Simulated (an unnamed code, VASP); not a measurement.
# WS2 in VASP and in the unnamed code

The input INCAR:

```
SYSTEM = WS2
ALGO = Normal
DIPOL = 0.5 0.5 0.408
EDIFF = 1E-6
ENCUT = 400
GGA = PE
GGA_COMPAT = .FALSE.
IDIPOL = 3
ISIF = 2
ISMEAR = 0
IVDW = 12
LASPH = .TRUE.
LCHARG = .FALSE.
LDIPOL = .TRUE.
LREAL = .FALSE.
LWAVE = .FALSE.
NBANDS = 35
NELM = 120
NELMDL = -8
PREC = Accurate
SIGMA = 0.05
```

Contents of KPOINTS:

```
k-points
0
G
  9 9 1
  0 0 0
```

The input POSCAR:

```
WS2
1.0
    3.1595945778      0.0000000000      0.0000000000
   -1.5797972889      2.7362891701      0.0000000000
    0.0000000000      0.0000000000     23.8037625957
W S
2 4
Direct
    0.0000000000      0.0000000000      0.2552512707
    0.6666666667     -0.6666666667      0.5615844089
    0.3333333333      0.6666666667      0.3214567977
    0.3333333333      0.6666666667      0.1890457436
    1.0000000000      0.0000000000      0.6277899360
    1.0000000000      0.0000000000      0.4953788818
```

Input for the unnamed code:

```yaml
crystal:
  lattice:
    - [3.1595945778, 0.0, 0.0]
    - [-1.5797972889, 2.7362891701, 0.0]
    - [0.0, 0.0, 23.8037625957]
  atoms:
    - { symbol: W, position: [0.0, 0.0, 0.2552512707] }
    - { symbol: S, position: [0.3333333333, 0.6666666667, 0.3214567977] }
    - { symbol: S, position: [0.3333333333, 0.6666666667, 0.1890457436] }
    - { symbol: W, position: [0.6666666667, -0.6666666667, 0.5615844089] }
    - { symbol: S, position: [1.0, 0.0, 0.627789936] }
    - { symbol: S, position: [1.0, 0.0, 0.4953788818] }
basis:
  ecutwfc: 420
kpoints:
  mp_grid: { grid: [9, 9, 1] }
hamiltonian:
  xc: pbe
  pseudopotentials: { kind: paw, paw: { folder: soft_1 } }
  dispersion: d3bj
scf:
  occupations: { method: gaussian, width: 0.05 }
output:
  forces: true
  eigenvalues: true
efield:
  axis: 3
  dipole_correction: true
  ramp_width: 0.04
```

Alike in both runs: task single point; functional PBE; dispersion D3(BJ); k mesh 9 × 9 × 1; occupations gaussian, width 0.05 eV; no spin polarisation.

```csv
,VASP,unnamed code
version,VASP 6.6.1,unnamed code
potentials or method,"VASP PAW PBE potentials, release 64 (W_sv, S), cutoff 400 eV","scalar-relativistic, plane waves, PAW"
valence electrons in the cell,52,52
```

```csv
,VASP,unnamed code,unnamed code less VASP
gap on the k mesh at the Fermi level (eV),1.92,1.91,-0.011
least direct gap on the mesh (eV),1.92,1.92,-0.003
rms of the force components (eV/Å),0.026,0.025,-0.0009
```

Neither program's run includes spin-orbit coupling.

Time and hardware:

|  | VASP | unnamed code |
| --- | --- | --- |
| wall time | not given | 19 s |
| run on | 1 core | 1 thread |
| processor | Intel Xeon Platinum 8559C (Emerald Rapids) | Arm Neoverse N1 |
| launch command | `mpirun -np 1 vasp_std > vasp.out` | `dft run input.yaml --threads 1 --pin off --max-ram 3072MiB --backend cpu --events-out ev --progress --plain --runs-dir out` |

Each run was timed once on a shared host, so it is rough. A run may also have computed things that aren't shown. The unnamed code was a development build.
